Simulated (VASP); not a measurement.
# SiN (P6_3/mmc) in VASP: single point with PBE

Aim: the single point of SiN with PBE.

Program: VASP 6.6.1. These are calculated values, not measurements. Logs are shortened: lines on timing, memory, paths and dates and some standing lists are left out, and cuts for length are marked.

## 1. The cell of the first run

It takes space group P6_3/mmc (No. 194, hexagonal). Conventional cell: a = 2.901 Å, b = 2.901 Å, c = 13.923 Å, α = 90.00°, β = 90.00°, γ = 120.00°. Si (site symmetry 3m) has 3 N at 1.76 Å within 2.3 Å. N (site symmetry 3m) has 3 Si at 1.76 Å within 2.3 Å.

## 2. Single point, PBE

INCAR reads:

```
  PREC = Accurate
  ENCUT = 600
  EDIFF = 1E-6
  ISMEAR = 0
  SIGMA = 0.2
  LREAL = False
  LASPH = True
  NELM = 120
  ALGO = Normal
  ISIF = 2
  LWAVE = False
  LCHARG = False
  GGA = PE
  NBANDS = 28
  GGA_COMPAT = False
```

KPOINTS reads:

```
regular mesh
0
Gamma
  6 6 2
```

POSCAR reads:

```
SiN
1.0
    2.9008588330      0.0000000000      0.0000000000
   -1.4504294165      2.5122174422      0.0000000000
    0.0000000000      0.0000000000     13.9225140584
Si N
4 4
Direct
    0.3333333333      0.6666666667      0.1628586929
    0.3333333333      0.6666666667      0.3371413071
    0.6666666667      0.3333333333      0.8371413071
    0.6666666667      0.3333333333      0.6628586929
    0.6666666667      0.3333333333      0.1228634061
    0.6666666667      0.3333333333      0.3771365939
    0.3333333333      0.6666666667      0.8771365939
    0.3333333333      0.6666666667      0.6228634061
```

Potentials or basis: VASP PAW PBE potentials, release 64 (Si, N).

Command:

```sh
$ cat potpaw_PBE.64/Si/POTCAR potpaw_PBE.64/N/POTCAR > POTCAR
$ mpirun -np 1 vasp_std > vasp.out
```

OUTCAR:

```text
PREC = Accurate
   ENCUT = 600
   EDIFF = 1E-6
   ISMEAR = 0
   LREAL = False
   LASPH = True
   NELM = 120
   ISIF = 2
   GGA = PE

 ion  position               nearest neighbor table
   1  0.333  0.667  0.163-   5 1.76   5 1.76   5 1.76   2 2.43
   2  0.333  0.667  0.337-   6 1.76   6 1.76   6 1.76   1 2.43
   3  0.667  0.333  0.837-   7 1.76   7 1.76   7 1.76   4 2.43
   4  0.667  0.333  0.663-   8 1.76   8 1.76   8 1.76   3 2.43
   5  0.667  0.333  0.123-   1 1.76   1 1.76   1 1.76
   6  0.667  0.333  0.377-   2 1.76   2 1.76   2 1.76
   7  0.333  0.667  0.877-   3 1.76   3 1.76   3 1.76
   8  0.333  0.667  0.623-   4 1.76   4 1.76   4 1.76

  LATTYP: Found a hexagonal cell.
 ALAT       =     2.9008588330
 C/A-ratio  =     4.7994455642

  Lattice vectors:

 A1 = (   2.9008588330,   0.0000000000,   0.0000000000)
 A2 = (  -1.4504294165,   2.5122174422,   0.0000000000)
 A3 = (   0.0000000000,   0.0000000000,  13.9225140584)

Analysis of symmetry for initial positions (statically):
=====================================================================
 Subroutine PRICEL returns:
 Original cell was already a primitive cell.

 Routine SETGRP: Setting up the symmetry group for a
 hexagonal supercell.

 Subroutine GETGRP returns: Found 24 space group operations
 (whereof 12 operations were pure point group operations)
 out of a pool of 24 trial point group operations.

The static configuration has the point symmetry D_3d.
 The point group associated with its full space group is D_6h.

Analysis of symmetry for dynamics (positions and initial velocities):
=====================================================================
 Subroutine PRICEL returns:
 Original cell was already a primitive cell.

 Routine SETGRP: Setting up the symmetry group for a
 hexagonal supercell.

 Subroutine GETGRP returns: Found 24 space group operations
 (whereof 12 operations were pure point group operations)
 out of a pool of 24 trial point group operations.

The dynamic configuration has the point symmetry D_3d.
 The point group associated with its full space group is D_6h.

 Subroutine INISYM returns: Found 24 space group operations
 (whereof 12 operations are pure point group operations),
 and found     1 'primitive' translations

----------------------------------------------------------------------------------------

                                     Primitive cell

  volume of cell :     101.4615

  direct lattice vectors                    reciprocal lattice vectors
     2.900858833  0.000000000  0.000000000     0.344725496  0.199027358  0.000000000
    -1.450429417  2.512217442  0.000000000     0.000000000  0.398054716  0.000000000
     0.000000000  0.000000000 13.922514058     0.000000000  0.000000000  0.071826108

  length of vectors
     2.900858833  2.900858833 13.922514058     0.398054716  0.398054716  0.071826108

  position of ions in fractional coordinates (direct lattice)
     0.333333333  0.666666667  0.162858693
     0.333333333  0.666666667  0.337141307
     0.666666667  0.333333333  0.837141307
     0.666666667  0.333333333  0.662858693
     0.666666667  0.333333333  0.122863406
     0.666666667  0.333333333  0.377136594
     0.333333333  0.666666667  0.877136594
     0.333333333  0.666666667  0.622863406

  ion indices of the primitive-cell ions
   primitive index   ion index
                 1           1
                 2           2
                 3           3
                 4           4
                 5           5
                 6           6
                 7           7
                 8           8

----------------------------------------------------------------------------------------

 KPOINTS: regular mesh

Automatic generation of k-mesh.
 Grid dimensions read from file:
 generate k-points for:    6    6    2

 Generating k-lattice:

  Cartesian coordinates                     Fractional coordinates (reciprocal lattice)
     0.057454249  0.033171226  0.000000000     0.166666667  0.000000000  0.000000000
     0.000000000  0.066342453  0.000000000     0.000000000  0.166666667  0.000000000
     0.000000000  0.000000000  0.035913054     0.000000000  0.000000000  0.500000000

  Length of vectors
     0.066342453  0.066342453  0.035913054

  Shift w.r.t. Gamma in fractional coordinates (k-lattice)
     0.000000000  0.000000000  0.000000000

 Subroutine IBZKPT returns following result:
 ===========================================

 Found     14 irreducible k-points:

 Following reciprocal coordinates:
            Coordinates               Weight
  0.000000  0.000000  0.000000      1.000000
  0.166667  0.000000  0.000000      6.000000
  0.333333  0.000000  0.000000      6.000000
  0.500000  0.000000  0.000000      3.000000
  0.166667  0.166667  0.000000      6.000000
  0.333333  0.166667  0.000000     12.000000
  0.333333  0.333333  0.000000      2.000000
  0.000000  0.000000  0.500000      1.000000
  0.166667  0.000000  0.500000      6.000000
  0.333333  0.000000  0.500000      6.000000
  0.500000  0.000000  0.500000      3.000000
  0.166667  0.166667  0.500000      6.000000
  0.333333  0.166667  0.500000     12.000000
  0.333333  0.333333  0.500000      2.000000
   k-points           NKPTS =     14   k-points in BZ     NKDIM =     14   number of bands    NBANDS=     28
   number of dos      NEDOS =    301   number of ions     NIONS =      8
   total plane-waves  NPLWV =  64512
   dimension x,y,z NGX =    24 NGY =   24 NGZ =  112
   dimension x,y,z NGXF=    48 NGYF=   48 NGZF=  224
   ions per type =               4   4
   NGX,Y,Z   is equivalent  to a cutoff of  13.75, 13.75, 13.37 a.u.
   NGXF,Y,Z  is equivalent  to a cutoff of  27.51, 27.51, 26.75 a.u.
 SYSTEM =  unknown system
   PREC   = accura    normal or accurate (medium, high low for compatibility)
   ISTART =      0    job   : 0-new  1-cont  2-samecut
   ICHARG =      2    charge: 1-file 2-atom 10-const
   ISPIN  =      1    spin polarized calculation?
   LNONCOLLINEAR =      F non collinear calculations
   LSORBIT =      F    spin-orbit coupling
   LASPH  =      T    aspherical Exc in radial PAW
   ENCUT  =  600.0 eV  44.10 Ry    6.64 a.u.   5.79  5.79 27.81*2*pi/ulx,y,z
   NELM   =    120;   NELMIN=  2; NELMDL= -5     # of ELM steps
   EDIFF  = 0.1E-05   stopping-criterion for ELM
   LREAL  =      F    real-space projection
   EDIFFG = 0.1E-04   stopping-criterion for IOM
   NSW    =      0    number of steps for IOM
   IBRION =     -1    ionic relax: 0-MD 1-quasi-New 2-CG
   NFREE  =      0    steps in history (QN), initial steepest desc. (CG)
   ISIF   =      2    stress and relaxation
   ISYM   =      2    0-nonsym 1-usesym 2-fastsym
   POTIM  = 0.5000    time-step for ionic-motion
   TEBEG  =    0.0;   TEEND  =   0.0 temperature during run
   PSTRESS=    0.0 pullay stress
   NELECT =      36.0000    total number of electrons
   NUPDOWN=      -1.0000    fix difference up-down
   EMIN   =  10.00;   EMAX   =-10.00  energy-range for DOS
   EFERMI =   0.00;   METHOD = LEGACY
   ISMEAR =     0;   SIGMA  =   0.20  broadening in eV -4-tet -1-fermi 0-gaus
   EFERMI_NEDOS =   21; number of points for ismear=-14 and -15
   IALGO  =     38    algorithm
   IMIX   =      4    mixing-type and parameters
     AMIX     =   0.40;   BMIX     =  1.00
     AMIX_MAG =   1.60;   BMIX_MAG =  1.00
  volume/ion in A,a.u.               =      12.68        85.59
  Fermi-wavevector in a.u.,A,eV,Ry     =   1.158978  2.190151 18.275752  1.343230
  Thomas-Fermi vector in A             =   2.295575
   LORBIT       =      0    0 simple, 1 ext, 2 COOP (PROOUT), +10 PAW based schemes
   GGA     = PE    functional components
   LHFCALC =     F    Hartree Fock is set to
   AEXX    =    0.0000 exact exchange contribution
   IVDW    =     0    specifies the selected vdW correction
   LEPSILON=     F    determine dielectric tensor
   LRPA    =     F    only Hartree local field effects (RPA)
 non-spin polarized calculation
 Gauss-broadening in eV      SIGMA  =   0.20
  energy-cutoff  :      600.00
  volume of cell :      101.46
 maximum number of plane-waves:      3408
 NGX is ok and might be reduce to    24

 number of electron      35.9999998 magnetization

 Free energy of the ion-electron system (eV)
  ---------------------------------------------------
  ext. energy  EPLUGINS =         0.00000000
  ---------------------------------------------------
  free energy    TOTEN  =       -60.59422013 eV

  energy without entropy =      -60.59422006  energy(sigma->0) =      -60.59422010

 E-fermi :   6.5573     XC(G=0):  -9.9589

 val. band max:        5.8489496834   @ k =   0.1667   0.0000   0.0000
 cond. band min:       7.2469548073   @ k =   0.5000   0.0000   0.0000
 fundamental gap:      1.3980051239
 Fermi energy:         6.5573081047

 k-point     1 :       0.0000    0.0000    0.0000
  band No.  band energies     occupation
      1     -12.3625      2.00000
      2     -12.3205      2.00000
      3     -11.9161      2.00000
      4     -11.8644      2.00000
      5      -2.3530      2.00000
      6      -2.1333      2.00000
[... 20 lines left out ...]
     27      14.2175      0.00000
     28      14.4338      0.00000

 k-point     2 :       0.1667    0.0000    0.0000
  band No.  band energies     occupation
      1     -11.9181      2.00000
      2     -11.8777      2.00000
      3     -11.4996      2.00000
      4     -11.4506      2.00000
      5      -1.9404      2.00000
      6      -1.7721      2.00000
[... 20 lines left out ...]
     27      13.7143      0.00000
     28      13.7236      0.00000

 k-point     3 :       0.3333    0.0000    0.0000
  band No.  band energies     occupation
      1     -10.7656      2.00000
      2     -10.7326      2.00000
      3     -10.4384      2.00000
      4     -10.4004      2.00000
      5      -2.7151      2.00000
      6      -2.6854      2.00000
[... 306 lines left out ...]
      3      -9.7209      2.00000
      4      -9.7209      2.00000
      5      -3.4428      2.00000
      6      -3.4428      2.00000
[... 20 lines left out ...]
     27      13.6325      0.00000
     28      13.6325      0.00000

 k-point    14 :       0.3333    0.3333    0.5000
  band No.  band energies     occupation
      1      -9.5138      2.00000
      2      -9.5138      2.00000
      3      -9.3263      2.00000
      4      -9.3263      2.00000
      5      -3.1473      2.00000
      6      -3.1473      2.00000
[... 20 lines left out ...]
     27      14.4785      0.00000
     28      14.4785      0.00000

------------------------ aborting loop because EDIFF is reached ----------------------------------------

  FORCE on cell =-STRESS in cart. coord.  units (eV):
  Direction    XX          YY          ZZ          XY          YZ          ZX
  --------------------------------------------------------------------------------------
  -------------------------------------------------------------------------------------
  Total       -0.1383690     -0.1383690      0.1797331      0.0000000      0.0000000      0.0000000
  in kB       -2.1849821     -2.1849821      2.8381612      0.0000000      0.0000000      0.0000000
  external PRESSURE =      -0.5106010 kB  Pullay stress =       0.0000000 kB

 VOLUME and BASIS-vectors are now :
 -----------------------------------------------------------------------------
  energy-cutoff  :      600.00
  volume of cell :      101.46
      direct lattice vectors                 reciprocal lattice vectors
     2.900858833  0.000000000  0.000000000     0.344725496  0.199027358  0.000000000
    -1.450429417  2.512217442  0.000000000     0.000000000  0.398054716  0.000000000
     0.000000000  0.000000000 13.922514058     0.000000000  0.000000000  0.071826108

 POSITION                                       TOTAL-FORCE (eV/Angst)
 -----------------------------------------------------------------------------------
     -0.00000      1.67481      2.26740        -0.000000      0.000000     -0.037378
     -0.00000      1.67481      4.69385        -0.000000     -0.000000      0.037378
      1.45043      0.83741     11.65511         0.000000     -0.000000      0.037378
      1.45043      0.83741      9.22866         0.000000      0.000000     -0.037378
      1.45043      0.83741      1.71057        -0.000000      0.000000      0.038023
      1.45043      0.83741      5.25069        -0.000000      0.000000     -0.038023
     -0.00000      1.67481     12.21195         0.000000     -0.000000     -0.038023
     -0.00000      1.67481      8.67182         0.000000     -0.000000      0.038023
 -----------------------------------------------------------------------------------
    total drift:                               -0.000000      0.000000     -0.000000

  FREE ENERGIE OF THE ION-ELECTRON SYSTEM (eV)
  ---------------------------------------------------
  free  energy   TOTEN  =       -60.5942201287 eV

  energy  without entropy=      -60.5942200623  energy(sigma->0) =      -60.59422010
```

It took 36 s on 1 thread of Intel Xeon 8481C, shared host; peak memory 0.24 GiB.

Results:

```yaml
Free_energy: -60.5942 eV
Pressure: -0.1 GPa
Largest_force: 0.038 eV/Å
Band_gap_on_the_k_mesh: 1.40 eV (least direct gap 2.81 eV)
```

Forces in eV/Å, atoms in the order of the input:
```
Si   0.000  0.000 -0.037
Si   0.000  0.000  0.037
Si   0.000  0.000  0.037
Si   0.000  0.000 -0.037
N    0.000  0.000  0.038
N    0.000  0.000 -0.038
N    0.000  0.000 -0.038
N    0.000  0.000  0.038
```
